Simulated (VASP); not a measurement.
# Ir (Fm-3m) in VASP: further runs, part 2 of 2

VASP 6.6.1.

**4. Single point, r2SCAN**

This run uses another cell than the first one, of 14.05 Å³/atom.

Contents of POSCAR:

```
Ir
1.0
    0.0000000000      1.9154314058      1.9154314058
    1.9154314058      0.0000000000      1.9154314058
    1.9154314058      1.9154314058      0.0000000000
Ir
1
Direct
    0.0000000000      0.0000000000      0.0000000000
```

Contents of INCAR.step1:

```
SYSTEM = Ir
  ALGO = Normal
  EDIFF = 1E-4
  ENCUT = 520
  GGA = PE
  ISMEAR = 0
  LASPH = .TRUE.
  LCHARG = .FALSE.
  LREAL = .FALSE.
  LWAVE = .TRUE.
  NBANDS = 10
  NELM = 60
  PREC = Accurate
  SIGMA = 0.1
```

Contents of INCAR.step2:

```
SYSTEM = Ir
  ALGO = Normal
  EDIFF = 1E-7
  ENCUT = 520
  ISIF = 2
  ISMEAR = 0
  ISTART = 1
  LASPH = .TRUE.
  LCHARG = .FALSE.
  LMIXTAU = .TRUE.
  LREAL = .FALSE.
  LWAVE = .FALSE.
  METAGGA = R2SCAN
  NBANDS = 10
  NELM = 60
  PREC = Accurate
  SIGMA = 0.1
```

Contents of KPOINTS:

```
k-points
0
G
  18 18 18
  0 0 0
```

Potentials or basis: VASP PAW PBE potentials, release 64 (Ir).

Launch:

```console
cat potpaw_PBE.64/Ir/POTCAR > POTCAR
cp INCAR.step1 INCAR
mpirun -np 1 vasp_std > vasp.out
cp INCAR.step2 INCAR
mpirun -np 1 vasp_std > vasp.out
```

OUTCAR:

```text
SYSTEM = Ir
   EDIFF = 1E-7
   ENCUT = 520
   ISIF = 2
   ISMEAR = 0
   ISTART = 1
   LASPH = .TRUE.
   LREAL = .FALSE.
   METAGGA = R2SCAN
   NELM = 60
   PREC = Accurate

 ion  position               nearest neighbor table
   1  0.000  0.000  0.000-

  LATTYP: Found a face centered cubic cell.
 ALAT       =     3.8308628116

  Lattice vectors:

 A1 = (   0.0000000000,   1.9154314058,   1.9154314058)
 A2 = (   1.9154314058,   0.0000000000,   1.9154314058)
 A3 = (   1.9154314058,   1.9154314058,   0.0000000000)

Analysis of symmetry for initial positions (statically):
=====================================================================
 Subroutine PRICEL returns:
 Original cell was already a primitive cell.

 Routine SETGRP: Setting up the symmetry group for a
 face centered cubic supercell.

 Subroutine GETGRP returns: Found 48 space group operations
 (whereof 48 operations were pure point group operations)
 out of a pool of 48 trial point group operations.

The static configuration has the point symmetry O_h .

Analysis of symmetry for dynamics (positions and initial velocities):
[... 164 lines left out ...]
 k-point     1 :       0.0000    0.0000    0.0000
  band No.  band energies     occupation
      1      -1.3109      2.00000
      2       6.2510      2.00000
      3       6.2510      2.00000
      4       6.2510      2.00000
      5       8.9923      2.00000
      6       8.9923      2.00000
      7      25.3786      0.00000
      8      31.2844      0.00000
      9      31.2844      0.00000
     10      31.2844      0.00000
[... 287 lines left out ...]
 k-point    24 :      -0.2222    0.0556    0.0000
  band No.  band energies     occupation
      1       1.0087      2.00000
      2       5.5471      2.00000
      3       6.7084      2.00000
      4       6.8055      2.00000
      5       8.7165      2.00000
      6       9.6197      2.00000
      7      25.3321      0.00000
      8      28.0961      0.00000
      9      33.4911      0.00000
     10      34.8717      0.00000

 [... further k-points ...]

------------------------ aborting loop because EDIFF is reached ----------------------------------------

  FORCE on cell =-STRESS in cart. coord.  units (eV):
  Direction    XX          YY          ZZ          XY          YZ          ZX
  --------------------------------------------------------------------------------------
  -------------------------------------------------------------------------------------
  Total        0.5844132      0.5844132      0.5844132      0.0000000      0.0000000     -0.0000000
  in kB       66.6194105     66.6194105     66.6194105      0.0000000      0.0000000     -0.0000000
  external PRESSURE =      66.6194105 kB  Pullay stress =       0.0000000 kB

 VOLUME and BASIS-vectors are now :
 -----------------------------------------------------------------------------
  energy-cutoff  :      520.00
  volume of cell :       14.05
      direct lattice vectors                 reciprocal lattice vectors
     0.000000000  1.915431406  1.915431406    -0.261037800  0.261037800  0.261037800
     1.915431406  0.000000000  1.915431406     0.261037800 -0.261037800  0.261037800
     1.915431406  1.915431406  0.000000000     0.261037800  0.261037800 -0.261037800

 POSITION                                       TOTAL-FORCE (eV/Angst)
 -----------------------------------------------------------------------------------
      0.00000      0.00000      0.00000         0.000000      0.000000      0.000000
 -----------------------------------------------------------------------------------
    total drift:                                0.000000     -0.000000     -0.000000

  FREE ENERGIE OF THE ION-ELECTRON SYSTEM (eV)
  ---------------------------------------------------
  free  energy   TOTEN  =       -52.3654924987 eV

  energy  without entropy=      -52.3606315569  energy(sigma->0) =      -52.36306203
```

OUTCAR.step1:

```text
SYSTEM = Ir
   EDIFF = 1E-4
   ENCUT = 520
   GGA = PE
   ISMEAR = 0
   LASPH = .TRUE.
[... 529 lines left out ...]
 -----------------------------------------------------------------------------------
      0.00000      0.00000      0.00000         0.000000     -0.000000      0.000000
 -----------------------------------------------------------------------------------
    total drift:                                0.000000      0.000000     -0.000000

  FREE ENERGIE OF THE ION-ELECTRON SYSTEM (eV)
  ---------------------------------------------------
  free  energy   TOTEN  =        -8.8364030068 eV

  energy  without entropy=       -8.8313617156  energy(sigma->0) =       -8.83388236
```

Wall time 85 s (1 thread of Intel Xeon Platinum 8375C at 2.90GHz (Ice Lake), shared host); peak memory 0.15 GiB.

What came out:

| Quantity | Value |
| --- | --- |
| Free energy | -52.3655 eV |
| Pressure | 6.7 GPa |
| Band gap on the k mesh | zero (an odd number of electrons rules out a gap without spin polarisation) |

Caveat: the cell stands under pressure; the PAW data sets were made with another functional, which shifts forces and pressure a little; spin-orbit coupling is left out, which moves the levels of the heavy elements.

**5. Single point, r2SCAN**

This run uses another cell than the first one, of 14.24 Å³/atom.

Contents of POSCAR:

```
Ir
1.0
    0.0000000000      1.9239243576      1.9239243576
    1.9239243576      0.0000000000      1.9239243576
    1.9239243576      1.9239243576      0.0000000000
Ir
1
Direct
    0.0000000000      0.0000000000      0.0000000000
```

Contents of INCAR.step1:

```
SYSTEM = Ir
PREC = Accurate
ENCUT = 520
ISMEAR = 0
SIGMA = 0.1
LREAL = .False.
LASPH = .True.
NELM = 60
NBANDS = 10
GGA = PE
ALGO = Normal
EDIFF = 1E-4
LWAVE = .True.
LCHARG = .False.
```

Contents of INCAR.step2:

```
SYSTEM = Ir
PREC = Accurate
ENCUT = 520
EDIFF = 1E-6
ISMEAR = 0
SIGMA = 0.1
LREAL = .False.
LASPH = .True.
NELM = 60
ALGO = Normal
ISIF = 2
LWAVE = .False.
LCHARG = .False.
METAGGA = R2SCAN
LMIXTAU = .True.
NBANDS = 10
ISTART = 1
```

Contents of KPOINTS:

```
Automatic mesh
0
Gamma
  18 18 18
  0 0 0
```

Potentials or basis: VASP PAW PBE potentials, release 64 (Ir).

Launch:

```console
cat potpaw_PBE.64/Ir/POTCAR > POTCAR
cp INCAR.step1 INCAR
mpirun -np 1 vasp_std > vasp.out
cp INCAR.step2 INCAR
mpirun -np 1 vasp_std > vasp.out
```

OUTCAR:

```text
SYSTEM = Ir
   PREC = Accurate
   ENCUT = 520
   EDIFF = 1E-6
   ISMEAR = 0
   LREAL = .False.
   LASPH = .True.
   NELM = 60
   ISIF = 2
   METAGGA = R2SCAN
   ISTART = 1

 ion  position               nearest neighbor table
   1  0.000  0.000  0.000-

  LATTYP: Found a face centered cubic cell.
 ALAT       =     3.8478487152

  Lattice vectors:

 A1 = (   0.0000000000,   1.9239243576,   1.9239243576)
 A2 = (   1.9239243576,   0.0000000000,   1.9239243576)
 A3 = (   1.9239243576,   1.9239243576,   0.0000000000)

Analysis of symmetry for initial positions (statically):
=====================================================================
 Subroutine PRICEL returns:
 Original cell was already a primitive cell.

 Routine SETGRP: Setting up the symmetry group for a
 face centered cubic supercell.

 Subroutine GETGRP returns: Found 48 space group operations
 (whereof 48 operations were pure point group operations)
 out of a pool of 48 trial point group operations.

The static configuration has the point symmetry O_h .

Analysis of symmetry for dynamics (positions and initial velocities):
=====================================================================
 Subroutine PRICEL returns:
[... 165 lines left out ...]
      2       6.1013      2.00000
      3       6.1013      2.00000
      4       6.1013      2.00000
      5       8.7831      2.00000
      6       8.7831      2.00000
      7      25.1759      0.00000
      8      30.9990      0.00000
      9      30.9990      0.00000
     10      30.9990      0.00000
[... 287 lines left out ...]
 k-point    24 :      -0.2222    0.0556    0.0000
  band No.  band energies     occupation
      1       0.9009      2.00000
      2       5.4091      2.00000
      3       6.5504      2.00000
      4       6.6459      2.00000
      5       8.5177      2.00000
      6       9.4004      2.00000
      7      25.0379      0.00000
      8      27.7939      0.00000
      9      33.1035      0.00000
     10      34.4906      0.00000

 [... further k-points ...]

------------------------ aborting loop because EDIFF is reached ----------------------------------------

  FORCE on cell =-STRESS in cart. coord.  units (eV):
  Direction    XX          YY          ZZ          XY          YZ          ZX
  --------------------------------------------------------------------------------------
  -------------------------------------------------------------------------------------
  Total        0.1219594      0.1219594      0.1219594      0.0000000     -0.0000000     -0.0000000
  in kB       13.7192983     13.7192983     13.7192983      0.0000000     -0.0000000     -0.0000000
  external PRESSURE =      13.7192983 kB  Pullay stress =       0.0000000 kB

 VOLUME and BASIS-vectors are now :
 -----------------------------------------------------------------------------
  energy-cutoff  :      520.00
  volume of cell :       14.24
      direct lattice vectors                 reciprocal lattice vectors
     0.000000000  1.923924358  1.923924358    -0.259885477  0.259885477  0.259885477
     1.923924358  0.000000000  1.923924358     0.259885477 -0.259885477  0.259885477
     1.923924358  1.923924358  0.000000000     0.259885477  0.259885477 -0.259885477

 POSITION                                       TOTAL-FORCE (eV/Angst)
 -----------------------------------------------------------------------------------
      0.00000      0.00000      0.00000         0.000000      0.000000      0.000000
 -----------------------------------------------------------------------------------
    total drift:                                0.000000      0.000000     -0.000000

  FREE ENERGIE OF THE ION-ELECTRON SYSTEM (eV)
  ---------------------------------------------------
  free  energy   TOTEN  =       -52.3702026011 eV

  energy  without entropy=      -52.3651977137  energy(sigma->0) =      -52.36770016
```

OUTCAR.step1:

```text
SYSTEM = Ir
   PREC = Accurate
   ENCUT = 520
   ISMEAR = 0
   LREAL = .False.
   LASPH = .True.
   NELM = 60
[... 528 lines left out ...]
 -----------------------------------------------------------------------------------
      0.00000      0.00000      0.00000         0.000000      0.000000     -0.000000
 -----------------------------------------------------------------------------------
    total drift:                                0.000000      0.000000     -0.000000

  FREE ENERGIE OF THE ION-ELECTRON SYSTEM (eV)
  ---------------------------------------------------
  free  energy   TOTEN  =        -8.8477690365 eV

  energy  without entropy=       -8.8425931365  energy(sigma->0) =       -8.84518109
```

Run time: 88 s. Hardware: 1 thread of Intel Xeon Platinum 8375C at 2.90GHz (Ice Lake), shared host; peak memory 0.15 GiB.

Results:

| Item | Value |
| --- | --- |
| Free energy | -52.3702 eV |
| Pressure | 1.4 GPa |
| Band gap on the k mesh | zero (an odd number of electrons rules out a gap without spin polarisation) |

Caveat: the PAW data sets were made with another functional, which shifts forces and pressure a little; spin-orbit coupling is left out, which moves the levels of the heavy elements.

**6. Single point, r2SCAN**

This run uses another cell than the first one, of 14.17 Å³/atom.

Contents of POSCAR:

```
Ir
1.0
    0.0000000000      1.9205151762      1.9205151762
    1.9205151762      0.0000000000      1.9205151762
    1.9205151762      1.9205151762      0.0000000000
Ir
1
Direct
    0.0000000000      0.0000000000      0.0000000000
```

Contents of INCAR.step1:

```
PREC = Accurate
ENCUT = 520
ISMEAR = 0
SIGMA = 0.1
LREAL = False
LASPH = True
NELM = 60
NBANDS = 10
GGA = PE
ALGO = Normal
EDIFF = 1E-4
LWAVE = True
LCHARG = False
```

Contents of INCAR.step2:

```
PREC = Accurate
ENCUT = 520
EDIFF = 1E-6
ISMEAR = 0
SIGMA = 0.1
LREAL = False
LASPH = True
NELM = 60
ALGO = Normal
ISIF = 2
LWAVE = False
LCHARG = False
METAGGA = R2SCAN
LMIXTAU = True
NBANDS = 10
ISTART = 1
```

Contents of KPOINTS:

```
regular mesh
0
Gamma
  18 18 18
```

Potentials or basis: VASP PAW PBE potentials, release 64 (Ir).

Launch:

```console
cat potpaw_PBE.64/Ir/POTCAR > POTCAR
cp INCAR.step1 INCAR
mpirun -np 1 vasp_std > vasp.out
cp INCAR.step2 INCAR
mpirun -np 1 vasp_std > vasp.out
```

Run time: 72 s. Hardware: 1 thread of Intel Xeon Platinum 8375C at 2.90GHz (Ice Lake), shared host; peak memory 0.15 GiB.

Results (log left out):

```
Free energy            : -52.3691 eV
Pressure               : 3.4 GPa
Band gap on the k mesh : zero (an odd number of electrons rules out a gap without spin polarisation)
```

Levels at points of the mesh, in eV from the Fermi level:
```tsv
k point	band 2	band 3	band 4	band 5	band 6	band 7
(0.00, 0.00, 0.00)	-4.04	-4.04	-4.04	-1.33	-1.33	15.06
(0.50, 0.00, 0.00)	-4.19	-4.19	-0.74	0.89	0.89	7.60
(0.50, 0.50, 0.00)	-7.66	0.79	1.52	1.52	1.74	11.01
```

Caveat: the cell stands under pressure; the PAW data sets were made with another functional, which shifts forces and pressure a little; spin-orbit coupling is left out, which moves the levels of the heavy elements.

**7. The runs side by side**

```tsv
cell	gap on the mesh (eV)	pressure (GPa)
a = 2.667 Å, angles 60.0°, 1 atom	none	28.4
a = 2.692 Å, angles 60.0°, 1 atom	none	14.9
a = 2.709 Å, angles 60.0°, 1 atom	none	6.7
a = 2.721 Å, angles 60.0°, 1 atom	none	1.4
a = 2.716 Å, angles 60.0°, 1 atom	none	3.4
```

Alike in all rows: task single point; level r2SCAN; potentials or basis VASP PAW PBE potentials, release 64 (Ir); no spin polarisation; k mesh 18 × 18 × 18; cutoff (eV) 520; smearing gaussian 0.1 eV.

Caveats: the PAW data sets were made with another functional, which shifts forces and pressure a little; spin-orbit coupling is left out, which moves the levels of the heavy elements; the cell stands under pressure (at least some runs).

Absolute energies hang on the potentials; compare differences alone.
